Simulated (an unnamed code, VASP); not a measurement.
# Two plane-wave programs on Rh

Contents of POSCAR:

```
Rh
1.0
    2.7309790422      0.0000000000      0.0000000000
   -1.3654895211      2.3650972278      0.0000000000
    0.0000000000      0.0000000000      4.4949163350
Rh
2
Direct
    0.6666666667      0.3333333333      0.7500000000
    0.3333333333      0.6666666667      0.2500000000
```

Contents of INCAR.step1:

```
ALGO = Normal
EDIFF = 1E-4
ENCUT = 520
GGA = PE
ISMEAR = 0
LASPH = True
LCHARG = False
LREAL = False
LWAVE = True
NBANDS = 22
NELM = 80
PREC = Accurate
SIGMA = 0.15
```

Contents of INCAR.step2:

```
ALGO = Normal
EDIFF = 1E-7
ENCUT = 520
ISIF = 2
ISMEAR = 0
ISTART = 1
LASPH = True
LCHARG = True
LELF = True
LMIXTAU = True
LREAL = False
LVHAR = True
LWAVE = False
METAGGA = R2SCAN
NBANDS = 22
NELM = 80
PREC = Accurate
SIGMA = 0.15
```

KPOINTS

```
k-points
0
Gamma
  18 18 12
```

Input for the unnamed code:

```yaml
crystal:
  lattice:
    - [2.7309790422, 0.0, 0.0]
    - [-1.3654895211, 2.3650972278, 0.0]
    - [0.0, 0.0, 4.494916335]
  atoms:
    - { symbol: Rh, position: [0.6666666667, 0.3333333333, 0.75] }
    - { symbol: Rh, position: [0.3333333333, 0.6666666667, 0.25] }
basis:
  ecutwfc: 500
kpoints:
  mp_grid: { grid: [18, 18, 12] }
hamiltonian:
  xc: r2scan
scf:
  occupations: { method: gaussian, width: 0.15 }
output:
  forces: true
  stress: true
  eigenvalues: true
```

Change from the starting cell: strain +0.000 along x and y, +0.015 along z, atoms carried along.

Alike in both runs: task single point; functional r2SCAN; k mesh 18 × 18 × 12; occupations gaussian, width 0.15 eV; no spin polarisation.

|  | VASP | unnamed code |
| --- | --- | --- |
| version | VASP 6.6.1 | unnamed code |
| potentials or method | VASP PAW PBE potentials, release 64 (Rh_pv) | scalar-relativistic, plane waves, PAW |
| plane-wave cutoff (eV) | 520 | 500 |
| valence electrons in the cell | 30 | 34 |

The unnamed code gave:

- gap on the k mesh at the Fermi level (eV): none
- pressure (GPa): -12.8
- traceless stress, the component that is largest in VASP (GPa): -3.11

Q: Estimate VASP's values.

A: gap on the k mesh at the Fermi level (eV): none; pressure (GPa): -11.9; traceless stress, the component that is largest in VASP (GPa): -3.14.

VASP's potentials were made for PBE, not for r2SCAN. A gap of «none» marks a metal or a gap that the smearing closes. VASP's potentials hold 30 valence electrons a cell and the unnamed code's 34, so a difference there can come from the potentials and not from the codes.

Run times:

|  | unnamed code | VASP |
| --- | --- | --- |
| wall time | 31 s | not given |
| run on | 1 thread | 1 core |
| processor | Intel Xeon at 2.5 GHz (Skylake/Cascade Lake) | Intel Xeon Platinum 8124M (Skylake/Cascade Lake) |
| launch command | `dft run input.yaml --threads 1 --pin off --max-ram 2560MiB --backend cpu --events-out ev --progress --plain --runs-dir out` | `mpirun -np 1 vasp_std > vasp.out` |

Each time is that of a single run on a shared host, so it is rough. A run may also have computed things that aren't shown. The unnamed code was a development build.
